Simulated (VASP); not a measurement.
# Hf3Si4O16 (a cell with a defect) in VASP: single point with PBE

Aim: the single point of Hf3Si4O16 (a cell with a defect) with PBE.

Everything below comes from runs of VASP 6.6.1. Logs are shortened: lines on timing, memory, paths and dates and some standing lists are left out, and cuts for length are marked.

## 1. The cell of the first run

The cell holds a defect, 23 atoms: a = 6.647 Å, b = 6.647 Å, c = 6.015 Å, α = 90.00°, β = 90.00°, γ = 90.00°.

## 2. Single point, PBE, collinear spin

The input, INCAR:

```
ALGO = Normal ; EDIFF = 1E-6
ENCUT = 520 ; GGA = PE
GGA_COMPAT = False ; ISIF = 2
ISMEAR = -1 ; ISPIN = 2
LASPH = True ; LCHARG = True
LELF = True ; LMAXMIX = 4
LORBIT = 11 ; LREAL = False
LVHAR = True ; LWAVE = False
MAGMOM = 0 -0.01 0 0 0 0 0 0.06 0.04 0.24 0 0 0 0.07 0.04 0.24 0 0.04 0.07 0.04 0.06 0 0 ; NBANDS = 92
NELECT = 145.0 ; NELM = 200
NUPDOWN = 1.0 ; PREC = Accurate
SIGMA = 0.01
```

The input, KPOINTS:

```
k-points
0
Gamma
  1 1 1
```

The input, POSCAR:

```
Hf3Si4O16
1.0
    6.6465279200      0.0000000000      0.0000000000
    0.0000000000      6.6465279200      0.0000000000
    0.0000000000      0.0000000000      6.0147349600
Hf Si O
3 4 16
Direct
    0.0027253327      0.0019146839      0.0143293097
   -0.2508413445      0.5751171207      0.3791887781
    0.4960033328      0.0021053097      0.7443347096
   -0.0463351698      0.4940075539      0.8078370921
    0.5069541632      0.0030199226      0.2598643183
   -0.0081570409      0.0027293950      0.4988376080
    0.5460583396      0.4940817280     -0.0498424290
   -0.0546047507      0.8125424379      0.3262597626
    0.4527908460      0.2760549601      0.8815839825
    0.0345619552      0.5104039343      0.5416815573
    0.6768795759     -0.0028222254      0.0638044739
    0.2918914993     -0.0141361025      0.1385090125
    0.7114687634      0.4782271343      0.6962645948
   -0.0375462201      0.1775278783      0.3175842348
    0.4665402805      0.7129146311      0.8599462876
    0.4650513828      0.5101063353      0.2165053005
    0.8219739789     -0.0032391348      0.6948630368
    0.0329939184      0.7128977802      0.8983685958
    0.5364295528      0.1776199565      0.4412270894
    0.0462889803      0.2758288270      0.8767470279
    0.5532017685      0.8124929384      0.4319265965
    0.2070563784     -0.0144078233      0.6197973851
    0.7881381171      0.4787203241      0.0621260957
```

Potentials or basis: VASP PAW PBE potentials, release 64 (Hf_pv, Si, O).

Command:

```
> cat potpaw_PBE.64/Hf_pv/POTCAR potpaw_PBE.64/Si/POTCAR potpaw_PBE.64/O/POTCAR > POTCAR
> mpirun -np 1 vasp_gam > vasp.out
```

OUTCAR:

```text
EDIFF = 1E-6
   ENCUT = 520
   GGA = PE
   ISIF = 2
   ISMEAR = -1
   ISPIN = 2
   LASPH = True
   LORBIT = 11
   LREAL = False
   NELECT = 145.0
   NELM = 200
   NUPDOWN = 1.0
   PREC = Accurate

 ion  position               nearest neighbor table
   1  0.003  0.002  0.014-  20 2.02  18 2.05  12 2.06  14 2.18  11 2.19  17 2.27   8 2.29  22 2.74
                             6 2.92   6 3.10   3 3.66   3 3.74
   2  0.749  0.575  0.379-  23 2.03  13 2.03  21 2.07   8 2.07  16 2.17  10 2.18   7 2.96   4 2.96
                             5 3.35   6 3.35
   3  0.496  0.002  0.744-   9 2.02  15 2.05  22 2.06  19 2.18  17 2.19  11 2.27  21 2.29  12 2.73
                             5 2.91   5 3.10   1 3.66   1 3.74
   4  0.954  0.494  0.808-  20 1.63  18 1.64  10 1.69  13 1.75  23 1.89   7 2.84   2 2.96
   5  0.507  0.003  0.260-  19 1.60  12 1.61  11 1.63  21 1.66   3 2.91   3 3.10   2 3.35
   6  0.992  0.003  0.499-  14 1.61  22 1.61  17 1.63   8 1.66   1 2.92   1 3.10   2 3.35
   7  0.546  0.494  0.950-   9 1.63  15 1.64  16 1.69  23 1.75  13 1.88   4 2.84   2 2.96
   8  0.945  0.813  0.326-   6 1.66   2 2.07   1 2.29
   9  0.453  0.276  0.882-   7 1.63   3 2.02
  10  0.035  0.510  0.542-   4 1.69   2 2.18
  11  0.677  0.997  0.064-   5 1.63   1 2.19   3 2.27
  12  0.292  0.986  0.139-   5 1.61   1 2.06   3 2.73
  13  0.711  0.478  0.696-   4 1.75   7 1.88   2 2.03
  14  0.962  0.178  0.318-   6 1.61   1 2.18
  15  0.467  0.713  0.860-   7 1.64   3 2.05
  16  0.465  0.510  0.217-   7 1.69   2 2.17
  17  0.822  0.997  0.695-   6 1.63   3 2.19   1 2.27
  18  0.033  0.713  0.898-   4 1.64   1 2.05
  19  0.536  0.178  0.441-   5 1.60   3 2.18
  20  0.046  0.276  0.877-   4 1.63   1 2.02
  21  0.553  0.812  0.432-   5 1.66   2 2.07   3 2.29
  22  0.207  0.986  0.620-   6 1.61   3 2.06   1 2.74
  23  0.788  0.479  0.062-   7 1.75   4 1.89   2 2.03

  LATTYP: Found a simple tetragonal cell.
 ALAT       =     6.6465279200
 C/A-ratio  =     0.9049439094

  Lattice vectors:

 A1 = (   6.6465279200,   0.0000000000,   0.0000000000)
 A2 = (   0.0000000000,   6.6465279200,   0.0000000000)
 A3 = (   0.0000000000,   0.0000000000,   6.0147349600)

Analysis of symmetry for initial positions (statically):
=====================================================================
 Subroutine PRICEL returns:
 Original cell was already a primitive cell.

 Routine SETGRP: Setting up the symmetry group for a
 simple tetragonal supercell.

 Subroutine GETGRP returns: Found  1 space group operations
 (whereof  1 operations were pure point group operations)
 out of a pool of 16 trial point group operations.

The static configuration has the point symmetry C_1 .

Analysis of symmetry for dynamics (positions and initial velocities):
=====================================================================
 Subroutine PRICEL returns:
 Original cell was already a primitive cell.

 Routine SETGRP: Setting up the symmetry group for a
 simple tetragonal supercell.

 Subroutine GETGRP returns: Found  1 space group operations
 (whereof  1 operations were pure point group operations)
 out of a pool of 16 trial point group operations.

The dynamic configuration has the point symmetry C_1 .

Analysis of structural, dynamic, and magnetic symmetry:
=====================================================================
 Subroutine PRICEL returns:
 Original cell was already a primitive cell.

 Routine SETGRP: Setting up the symmetry group for a
 simple tetragonal supercell.

 Subroutine GETGRP returns: Found  1 space group operations
 (whereof  1 operations were pure point group operations)
 out of a pool of 16 trial point group operations.

The overall configuration has the point symmetry C_1 .

 Subroutine INISYM returns: Found  1 space group operations
 (whereof  1 operations are pure point group operations),
 and found     1 'primitive' translations

----------------------------------------------------------------------------------------

[... 92 lines left out ...]
   k-points           NKPTS =      1   k-points in BZ     NKDIM =      1   number of bands    NBANDS=     92
   number of dos      NEDOS =    301   number of ions     NIONS =     23
   total plane-waves  NPLWV = 120000
   dimension x,y,z NGX =    50 NGY =   50 NGZ =   48
   dimension x,y,z NGXF=   100 NGYF=  100 NGZF=   96
   ions per type =               3   4  16
   NGX,Y,Z   is equivalent  to a cutoff of  12.51, 12.51, 13.27 a.u.
   NGXF,Y,Z  is equivalent  to a cutoff of  25.01, 25.01, 26.53 a.u.
 SYSTEM =  unknown system
   PREC   = accura    normal or accurate (medium, high low for compatibility)
   ISTART =      0    job   : 0-new  1-cont  2-samecut
   ICHARG =      2    charge: 1-file 2-atom 10-const
   ISPIN  =      2    spin polarized calculation?
   LNONCOLLINEAR =      F non collinear calculations
   LSORBIT =      F    spin-orbit coupling
   LASPH  =      T    aspherical Exc in radial PAW
   ENCUT  =  520.0 eV  38.22 Ry    6.18 a.u.  12.36 12.36 11.18*2*pi/ulx,y,z
   NELM   =    200;   NELMIN=  2; NELMDL= -5     # of ELM steps
   EDIFF  = 0.1E-05   stopping-criterion for ELM
   LREAL  =      F    real-space projection
   EDIFFG = 0.1E-04   stopping-criterion for IOM
   NSW    =      0    number of steps for IOM
   IBRION =     -1    ionic relax: 0-MD 1-quasi-New 2-CG
   NFREE  =      0    steps in history (QN), initial steepest desc. (CG)
   ISIF   =      2    stress and relaxation
   ISYM   =      2    0-nonsym 1-usesym 2-fastsym
   POTIM  = 0.5000    time-step for ionic-motion
   TEBEG  =    0.0;   TEEND  =   0.0 temperature during run
   PSTRESS=    0.0 pullay stress
   NELECT =     145.0000    total number of electrons
   NUPDOWN=       1.0000    fix difference up-down
   EMIN   =  10.00;   EMAX   =-10.00  energy-range for DOS
   EFERMI =   0.00;   METHOD = LEGACY
   ISMEAR =    -1;   SIGMA  =   0.01  broadening in eV -4-tet -1-fermi 0-gaus
   EFERMI_NEDOS =   21; number of points for ismear=-14 and -15
   IALGO  =     38    algorithm
   IMIX   =      4    mixing-type and parameters
     AMIX     =   0.40;   BMIX     =  1.00
     AMIX_MAG =   1.60;   BMIX_MAG =  1.00
  volume/ion in A,a.u.               =      11.55        77.96
  Fermi-wavevector in a.u.,A,eV,Ry     =   1.337813  2.528100 24.350944  1.789744
  Thomas-Fermi vector in A             =   2.466332
   LORBIT       =     11    0 simple, 1 ext, 2 COOP (PROOUT), +10 PAW based schemes
   GGA     = PE    functional components
   LHFCALC =     F    Hartree Fock is set to
   AEXX    =    0.0000 exact exchange contribution
   IVDW    =     0    specifies the selected vdW correction
   LEPSILON=     F    determine dielectric tensor
   LRPA    =     F    only Hartree local field effects (RPA)
 spin polarized calculation
  energy-cutoff  :      520.00
  volume of cell :      265.71
 maximum number of plane-waves:      3592
 NGX is ok and might be reduce to    50
   NGX = 25   NGY = 25   NGZ = 23

 number of electron     145.0000018 magnetization       0.9999999

 Free energy of the ion-electron system (eV)
  ---------------------------------------------------
  ext. energy  EPLUGINS =         0.00000000
  ---------------------------------------------------
  free energy    TOTEN  =      -178.88318013 eV

  energy without entropy =     -178.87945819  energy(sigma->0) =     -178.88131916

 E-fermi :   3.3230     XC(G=0): -10.5137

 val. band max:        3.2926350487   @ k =   0.0000   0.0000   0.0000
 cond. band min:       3.3533459062   @ k =   0.0000   0.0000   0.0000
 fundamental gap:      0.0607108575
 Fermi energy:         3.1508236140

 spin component 1

 k-point     1 :       0.0000    0.0000    0.0000
  band No.  band energies     occupation
      1     -27.5035      1.00000
      2     -27.4337      1.00000
      3     -27.3666      1.00000
      4     -27.2867      1.00000
      5     -27.2607      1.00000
      6     -27.2494      1.00000
[... 76 lines left out ...]
     83       9.3246      0.00000
     84       9.7623      0.00000
 Fermi energy:         3.3229904775

 spin component 2

 k-point     1 :       0.0000    0.0000    0.0000
  band No.  band energies     occupation
      1     -27.5093      1.00000
      2     -27.4415      1.00000
      3     -27.3678      1.00000
      4     -27.2905      1.00000
      5     -27.2619      1.00000
      6     -27.2562      1.00000
[... 76 lines left out ...]
     83       9.3509      0.00000
     84       9.7850      0.00000
 [bands above 84 left out]

------------------------ aborting loop because EDIFF is reached ----------------------------------------

  FORCE on cell =-STRESS in cart. coord.  units (eV):
  Direction    XX          YY          ZZ          XY          YZ          ZX
  --------------------------------------------------------------------------------------
  -------------------------------------------------------------------------------------
  Total       31.5754447     30.0403572     38.2225548      0.0057596     -0.0181366     -6.7636590
  in kB      190.3942800    181.1379771    230.4751641      0.0347296     -0.1093606    -40.7836534
  external PRESSURE =     200.6691404 kB  Pullay stress =       0.0000000 kB

 VOLUME and BASIS-vectors are now :
 -----------------------------------------------------------------------------
  energy-cutoff  :      520.00
  volume of cell :      265.71
      direct lattice vectors                 reciprocal lattice vectors
     6.646527920  0.000000000  0.000000000     0.150454495  0.000000000  0.000000000
     0.000000000  6.646527920  0.000000000     0.000000000  0.150454495  0.000000000
     0.000000000  0.000000000  6.014734960     0.000000000  0.000000000  0.166258365

 POSITION                                       TOTAL-FORCE (eV/Angst)
 -----------------------------------------------------------------------------------
      0.01811      0.01273      0.08619         0.034455     -0.001745      0.031115
      4.97930      3.82253      2.28072         0.003010      0.034558     -0.005682
      3.29670      0.01399      4.47698        -0.027558     -0.013568     -0.038076
      6.33856      3.28343      4.85893         0.019453     -0.010518      0.059281
      3.36948      0.02007      1.56302        -0.032308     -0.024326     -0.058568
      6.59231      0.01814      3.00038         0.036489     -0.011969      0.029223
[... 15 lines left out ...]
      1.37621      6.55077      3.72792         0.167891      0.010676      0.071998
      5.23838      3.18183      0.37367        -0.001340      0.061587      0.122411
 -----------------------------------------------------------------------------------
    total drift:                                0.000564     -0.001208     -0.000436

  FREE ENERGIE OF THE ION-ELECTRON SYSTEM (eV)
  ---------------------------------------------------
  free  energy   TOTEN  =      -178.8831801277 eV

  energy  without entropy=     -178.8794581943  energy(sigma->0) =     -178.88131916

 total charge

# of ion       s       p       d       tot
------------------------------------------
    1        0.289   6.644   1.532   8.465
    2        0.309   6.671   1.597   8.577
    3        0.289   6.644   1.532   8.465
    4        0.644   0.971   0.000   1.615
    5        0.675   1.049   0.000   1.724
    6        0.675   1.049   0.000   1.724
[... 15 lines left out ...]
   22        1.550   3.644   0.000   5.194
   23        1.564   3.650   0.000   5.214
--------------------------------------------------
tot         28.517  81.725   4.661 114.903

 magnetization (x)

# of ion       s       p       d       tot
------------------------------------------
    1       -0.000   0.006  -0.003   0.002
    2       -0.001  -0.001  -0.016  -0.018
    3       -0.000   0.006  -0.003   0.002
    4       -0.002  -0.003   0.000  -0.005
    5       -0.000  -0.001   0.000  -0.001
    6       -0.000  -0.001   0.000  -0.001
[... 15 lines left out ...]
   22       -0.000   0.001   0.000   0.001
   23       -0.000   0.004   0.000   0.004
--------------------------------------------------
tot          0.010   0.874  -0.021   0.863
```

Run time: 2 min. Hardware: 1 thread of Intel Xeon 8259CL, shared host; peak memory 0.39 GiB.

What came out:

```
Free energy                                           : -178.8832 eV
Largest force                                         : 0.209 eV/Å
Net moment                                            : 1.00 μB per cell
Site moments                                          : Hf +0.00, -0.02 (each value once); Si -0.01, -0.00 (each value once); O +0.06, +0.04, +0.23, +0.00, +0.07 (each value once) μB
Valence electrons inside the program's atomic spheres : Hf 8.46, 8.58 (each value once); Si 1.61, 1.72 (each value once); O 5.18, 5.07, 5.20, 5.19, 5.21, 5.14, 5.17, 5.15 (each value once)
```

Forces in eV/Å, atoms in the order of the input:
```
Hf   0.034 -0.002  0.031
Hf   0.003  0.035 -0.006
Hf  -0.028 -0.014 -0.038
Si   0.019 -0.011  0.059
Si  -0.032 -0.024 -0.059
Si   0.036 -0.012  0.029
Si  -0.034 -0.024 -0.015
O   -0.082 -0.092 -0.060
O    0.027 -0.186 -0.085
O   -0.083  0.021 -0.116
O    0.101 -0.004 -0.112
O   -0.168  0.010 -0.070
O    0.006  0.072 -0.132
O   -0.010  0.012 -0.141
O    0.016  0.194 -0.057
O    0.076  0.030  0.104
O   -0.106 -0.005  0.115
O   -0.015  0.191  0.050
O    0.010  0.013  0.148
O   -0.025 -0.191  0.080
O    0.086 -0.085  0.078
O    0.168  0.011  0.072
O   -0.001  0.062  0.122
```

Caveat: the k points lie up to 1.04 Å⁻¹ apart, too coarse for converged energies, forces and pressures; the cell carries a net charge on a neutralising background, which shifts energy and pressure; the cell is charged against a uniform background, so pressure and absolute levels hang on convention; spin-orbit coupling is left out, which moves the levels of the heavy elements; the total moment is fixed, so each spin has its own Fermi level and the state may be an excited one.
